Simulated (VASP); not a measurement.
# FeRu (P-6m2) in VASP: single point with LDA

Aim: the single point of FeRu with LDA.

All numbers are computed with VASP 6.6.1; they aren't measurements. Logs are shortened: lines on timing, memory, paths and dates and some standing lists are left out, and cuts for length are marked.

## (1) The cell of the first run

It takes space group P-6m2 (No. 187, hexagonal). Conventional cell: a = 2.533 Å, b = 2.533 Å, c = 3.900 Å, α = 90.00°, β = 90.00°, γ = 120.00°. Fe (site symmetry -6m2) has 6 Ru at 2.44 Å and 6 Fe at 2.53 Å within 3.2 Å. Ru (site symmetry -6m2) has 6 Fe at 2.44 Å and 6 Ru at 2.53 Å within 3.2 Å.

## (2) Single point, LDA (10.83 Å³/atom)

INCAR reads:

```
PREC = Accurate ; ENCUT = 690
EDIFF = 1E-6 ; ISMEAR = -1
SIGMA = 0.05 ; LREAL = False
LASPH = True ; NELM = 120
ALGO = Normal ; ISIF = 2
LWAVE = False ; LCHARG = True
GGA = CA ; LELF = True
LVHAR = True ; NBANDS = 23
GGA_COMPAT = False
```

KPOINTS reads:

```
regular mesh
0
Gamma
  12 12 7
```

POSCAR reads:

```
FeRu
1.0
    2.5325542409      0.0000000000      0.0000000000
   -1.2662771204      2.1932563091      0.0000000000
    0.0000000000      0.0000000000      3.9004332941
Fe Ru
1 1
Direct
    0.0000000000      0.0000000000      0.5000000000
    0.6666666667      0.3333333333      0.0000000000
```

Potentials or basis: VASP PAW LDA potentials, release 64 (Fe_sv, Ru_sv).

The run is started by

```bash
$ cat potpaw_LDA.64/Fe_sv/POTCAR potpaw_LDA.64/Ru_sv/POTCAR > POTCAR
$ mpirun -np 1 vasp_std > vasp.out
```

OUTCAR:

```text
PREC = Accurate
   ENCUT = 690
   EDIFF = 1E-6
   ISMEAR = -1
   LREAL = False
   LASPH = True
   NELM = 120
   ISIF = 2
   GGA = CA

 ion  position               nearest neighbor table
   1  0.000  0.000  0.500-   2 2.44   2 2.44   2 2.44   2 2.44   2 2.44   2 2.44
   2  0.667  0.333  0.000-   1 2.44   1 2.44   1 2.44   1 2.44   1 2.44   1 2.44

  LATTYP: Found a hexagonal cell.
 ALAT       =     2.5325542409
 C/A-ratio  =     1.5401183639

  Lattice vectors:

 A1 = (   2.5325542409,   0.0000000000,   0.0000000000)
 A2 = (  -1.2662771204,   2.1932563091,   0.0000000000)
 A3 = (   0.0000000000,   0.0000000000,   3.9004332941)

Analysis of symmetry for initial positions (statically):
=====================================================================
 Subroutine PRICEL returns:
 Original cell was already a primitive cell.

 Routine SETGRP: Setting up the symmetry group for a
 hexagonal supercell.

 Subroutine GETGRP returns: Found 12 space group operations
 (whereof 12 operations were pure point group operations)
 out of a pool of 24 trial point group operations.

The static configuration has the point symmetry D_3h.

Analysis of symmetry for dynamics (positions and initial velocities):
=====================================================================
 Subroutine PRICEL returns:
 Original cell was already a primitive cell.

 Routine SETGRP: Setting up the symmetry group for a
 hexagonal supercell.

 Subroutine GETGRP returns: Found 12 space group operations
 (whereof 12 operations were pure point group operations)
 out of a pool of 24 trial point group operations.

The dynamic configuration has the point symmetry D_3h.

 Subroutine INISYM returns: Found 12 space group operations
 (whereof 12 operations are pure point group operations),
 and found     1 'primitive' translations

----------------------------------------------------------------------------------------

                                     Primitive cell

  volume of cell :      21.6651

  direct lattice vectors                    reciprocal lattice vectors
     2.532554241  0.000000000  0.000000000     0.394858275  0.227971532  0.000000000
    -1.266277120  2.193256309  0.000000000     0.000000000  0.455943063  0.000000000
[... 78 lines left out ...]
   ICHARG =      2    charge: 1-file 2-atom 10-const
   ISPIN  =      1    spin polarized calculation?
   LNONCOLLINEAR =      F non collinear calculations
   LSORBIT =      F    spin-orbit coupling
   LASPH  =      T    aspherical Exc in radial PAW
   ENCUT  =  690.0 eV  50.71 Ry    7.12 a.u.   5.42  5.42  8.35*2*pi/ulx,y,z
   NELM   =    120;   NELMIN=  2; NELMDL= -5     # of ELM steps
   EDIFF  = 0.1E-05   stopping-criterion for ELM
   LREAL  =      F    real-space projection
   EDIFFG = 0.1E-04   stopping-criterion for IOM
   NSW    =      0    number of steps for IOM
   IBRION =     -1    ionic relax: 0-MD 1-quasi-New 2-CG
   NFREE  =      0    steps in history (QN), initial steepest desc. (CG)
   ISIF   =      2    stress and relaxation
   ISYM   =      2    0-nonsym 1-usesym 2-fastsym
   POTIM  = 0.5000    time-step for ionic-motion
   TEBEG  =    0.0;   TEEND  =   0.0 temperature during run
   PSTRESS=    0.0 pullay stress
   NELECT =      32.0000    total number of electrons
   NUPDOWN=      -1.0000    fix difference up-down
   EMIN   =  10.00;   EMAX   =-10.00  energy-range for DOS
   EFERMI =   0.00;   METHOD = LEGACY
   ISMEAR =    -1;   SIGMA  =   0.05  broadening in eV -4-tet -1-fermi 0-gaus
   EFERMI_NEDOS =   21; number of points for ismear=-14 and -15
   IALGO  =     38    algorithm
   IMIX   =      4    mixing-type and parameters
     AMIX     =   0.40;   BMIX     =  1.00
     AMIX_MAG =   1.60;   BMIX_MAG =  1.00
  volume/ion in A,a.u.               =      10.83        73.10
  Fermi-wavevector in a.u.,A,eV,Ry     =   1.864395  3.523195 47.293403  3.475967
  Thomas-Fermi vector in A             =   2.911540
   LORBIT       =      0    0 simple, 1 ext, 2 COOP (PROOUT), +10 PAW based schemes
   GGA     = CA    functional components
   LHFCALC =     F    Hartree Fock is set to
   AEXX    =    0.0000 exact exchange contribution
   IVDW    =     0    specifies the selected vdW correction
   LEPSILON=     F    determine dielectric tensor
   LRPA    =     F    only Hartree local field effects (RPA)
 non-spin polarized calculation
  energy-cutoff  :      690.00
  volume of cell :       21.67
 maximum number of plane-waves:       917
 NGX is ok and might be reduce to    24
   NGX = 11   NGY = 11   NGZ = 17

 number of electron      32.0000007 magnetization

 Free energy of the ion-electron system (eV)
  ---------------------------------------------------
  ext. energy  EPLUGINS =         0.00000000
  ---------------------------------------------------
  free energy    TOTEN  =       -19.92721914 eV

  energy without entropy =      -19.91170343  energy(sigma->0) =      -19.91946129

 E-fermi :  16.2446     XC(G=0): -15.2342

 val. band max:       16.2162285334   @ k =   0.2500   0.0833   0.1429
 cond. band min:      16.2472878797   @ k =   0.1667   0.0833   0.2857
 fundamental gap:      0.0310593464
 Fermi energy:        16.2445989398

 k-point     1 :       0.0000    0.0000    0.0000
  band No.  band energies     occupation
      1     -69.9499      2.00000
      2     -56.6717      2.00000
      3     -36.6856      2.00000
      4     -36.3357      2.00000
      5     -36.3357      2.00000
      6     -26.8700      2.00000
[... 613 lines left out ...]
     22      29.5591      0.00000
     23      33.0134      0.00000

 [... further k-points ...]

------------------------ aborting loop because EDIFF is reached ----------------------------------------

  FORCE on cell =-STRESS in cart. coord.  units (eV):
  Direction    XX          YY          ZZ          XY          YZ          ZX
  --------------------------------------------------------------------------------------
  -------------------------------------------------------------------------------------
  Total        3.0990623      3.0990623      3.4193531      0.0000000     -0.0000000     -0.0000000
  in kB      229.1816754    229.1816755    252.8678000      0.0000000     -0.0000000     -0.0000000
  external PRESSURE =     237.0770503 kB  Pullay stress =       0.0000000 kB

 VOLUME and BASIS-vectors are now :
 -----------------------------------------------------------------------------
  energy-cutoff  :      690.00
  volume of cell :       21.67
      direct lattice vectors                 reciprocal lattice vectors
     2.532554241  0.000000000  0.000000000     0.394858275  0.227971532  0.000000000
    -1.266277120  2.193256309  0.000000000     0.000000000  0.455943063  0.000000000
     0.000000000  0.000000000  3.900433294     0.000000000  0.000000000  0.256381772

 POSITION                                       TOTAL-FORCE (eV/Angst)
 -----------------------------------------------------------------------------------
      0.00000      0.00000      1.95022        -0.000000      0.000000      0.000000
      1.26628      0.73109      0.00000         0.000000     -0.000000      0.000000
 -----------------------------------------------------------------------------------
    total drift:                               -0.000000      0.000000      0.000000

  FREE ENERGIE OF THE ION-ELECTRON SYSTEM (eV)
  ---------------------------------------------------
  free  energy   TOTEN  =       -19.9272191410 eV

  energy  without entropy=      -19.9117034348  energy(sigma->0) =      -19.91946129
```

OSZICAR:

```text
N       E                     dE             d eps       ncg     rms          rms(c)
DAV:   1     0.624672896330E+03    0.62467E+03   -0.23377E+04  3512   0.249E+03
DAV:   2     0.114507245399E+02   -0.61322E+03   -0.58949E+03  3587   0.760E+02
DAV:   3    -0.215826707871E+02   -0.33033E+02   -0.31444E+02  4324   0.201E+02
DAV:   4    -0.223362466143E+02   -0.75358E+00   -0.75220E+00  3805   0.355E+01
DAV:   5    -0.223657966185E+02   -0.29550E-01   -0.29547E-01  4665   0.727E+00    0.290E+01
DAV:   6    -0.301191731562E+02   -0.77534E+01   -0.30298E+01  4463   0.106E+02    0.432E+01
DAV:   7    -0.200378648329E+02    0.10081E+02   -0.15859E+01  4749   0.832E+01    0.653E+00
DAV:   8    -0.199389202578E+02    0.98945E-01   -0.67833E-01  3925   0.785E+00    0.244E+00
DAV:   9    -0.199338890907E+02    0.50312E-02   -0.26820E-02  4669   0.199E+00    0.156E+00
DAV:  10    -0.199274549665E+02    0.64341E-02   -0.12347E-02  4830   0.171E+00    0.672E-01
DAV:  11    -0.199272387019E+02    0.21626E-03   -0.71312E-04  4867   0.438E-01    0.293E-01
DAV:  12    -0.199272295347E+02    0.91672E-05   -0.25907E-05  4612   0.549E-02    0.135E-01
DAV:  13    -0.199272193796E+02    0.10155E-04   -0.12289E-05  4503   0.500E-02    0.301E-02
DAV:  14    -0.199272191410E+02    0.23856E-06   -0.10095E-06  2233   0.109E-02
   1 F= -.19927219E+02 E0= -.19919461E+02  d E =-.155157E-01
```

It took 25 s on 1 thread of Intel Xeon Platinum 8488C (Sapphire Rapids), shared host; peak memory 0.18 GiB.

Results:

```
Free energy            : -19.9272 eV
Pressure               : 23.7 GPa
Band gap on the k mesh : zero (bands 16 and 17 overlap by 2.29 eV)
```

Stress tensor (GPa, compression positive):
```
22.92  0.00  0.00
 0.00 22.92  0.00
 0.00  0.00 25.29
```

Caveat: the cell stands under pressure; the run has no spin polarisation.

The gap in the log of VASP goes by the Fermi energy; the results here count the filled bands.